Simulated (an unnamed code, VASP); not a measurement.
**Two plane-wave programs on RuBrCl4**

INCAR

```
SYSTEM = RuBrCl4
PREC = Accurate ; ENCUT = 600
EDIFF = 1E-7 ; ISMEAR = 0
SIGMA = 0.1 ; LREAL = .False.
LASPH = .True. ; NELM = 60
ALGO = Normal ; ISIF = 3
LWAVE = .False. ; LCHARG = .False.
GGA = PE ; IBRION = 2
NSW = 100 ; EDIFFG = -0.01
```

Contents of KPOINTS:

```
regular mesh
0
Gamma
  6 6 6
  0 0 0
```

The input POSCAR:

```
RuBrCl4
1.0
    5.9681175525      0.0000000000      0.0000000000
    0.0000000000      5.9681175525      0.0000000000
    0.0000000000      0.0000000000      5.9681175525
Ru Br Cl
1 1 4
Direct
    0.0000000000      0.0000000000      0.0000000000
    0.5000000000      0.5000000000      0.5000000000
    0.2111962263      0.2111962263      0.2111962263
    0.2111962263      0.7888037737      0.7888037737
    0.7888037737      0.7888037737      0.2111962263
    0.7888037737      0.2111962263      0.7888037737
```

Input for the unnamed code:

```yaml
crystal:
  lattice:
    - [5.9681175525, 0.0, 0.0]
    - [0.0, 5.9681175525, 0.0]
    - [0.0, 0.0, 5.9681175525]
  atoms:
    - { symbol: Ru, position: [0.0, 0.0, 0.0] }
    - { symbol: Br, position: [0.5, 0.5, 0.5] }
    - { symbol: Cl, position: [0.2111962263, 0.2111962263, 0.2111962263] }
    - { symbol: Cl, position: [0.2111962263, 0.7888037737, 0.7888037737] }
    - { symbol: Cl, position: [0.7888037737, 0.7888037737, 0.2111962263] }
    - { symbol: Cl, position: [0.7888037737, 0.2111962263, 0.7888037737] }
basis:
  ecutwfc: 420
kpoints:
  mp_grid: { grid: [6, 6, 6] }
hamiltonian:
  xc: pbe
scf:
  occupations: { method: gaussian, width: 0.1 }
output:
  forces: true
  stress: true
  eigenvalues: true
relax:
  adjacent_minimum: "off"
  f_tol: 0.01
  max_steps: 80
  cell: { stress_tol: 0.05 }
```

Change from the starting cell: species swapped into the H4BrN type (P-43m, No. 215).

Alike in both runs: task relaxation of cell and atoms; functional PBE; k mesh 6 × 6 × 6; occupations gaussian, width 0.1 eV; no spin polarisation.

```csv
,VASP,unnamed code
version,VASP 6.6.1,unnamed code
potentials or method,"VASP PAW PBE potentials, release 64 (Ru_pv, Br, Cl)","scalar-relativistic, plane waves, PAW"
plane-wave cutoff (eV),600,420
valence electrons in the cell,49,51
```

The unnamed code gave:

- gap on the k mesh at the Fermi level, each at its own relaxed structure (eV): none
- relaxed volume (Å³/atom): 35.95
- relaxed length of the cell vector where the two differ most in proportion (Å): 5.997

Question: What did VASP give for the same quantities?

Answer: gap on the k mesh at the Fermi level, each at its own relaxed structure (eV): none; relaxed volume (Å³/atom): 35.94; relaxed length of the cell vector where the two differ most in proportion (Å): 5.997.

A gap of «none» marks a metal or a gap that the smearing closes. VASP's potentials hold 49 valence electrons a cell and the unnamed code's 51, so a difference there can come from the potentials and not from the codes.

How long it took:

|  | unnamed code | VASP |
| --- | --- | --- |
| wall time | 69 s | not given |
| run on | 1 thread | 1 core |
| processor | Intel Xeon at 2.7 GHz | Intel Xeon 6975P-C (Granite Rapids) |
| launch command | `dft run input.yaml --threads 1 --pin off --max-ram 2560MiB --backend cpu --events-out ev --progress --plain --runs-dir out` | `mpirun -np 1 vasp_std > vasp.out` |

Each time is that of a single run on a host shared with other jobs, which can slow it. The unnamed code's time covers its whole relaxation, of 4 steps. The unnamed code was a development build.
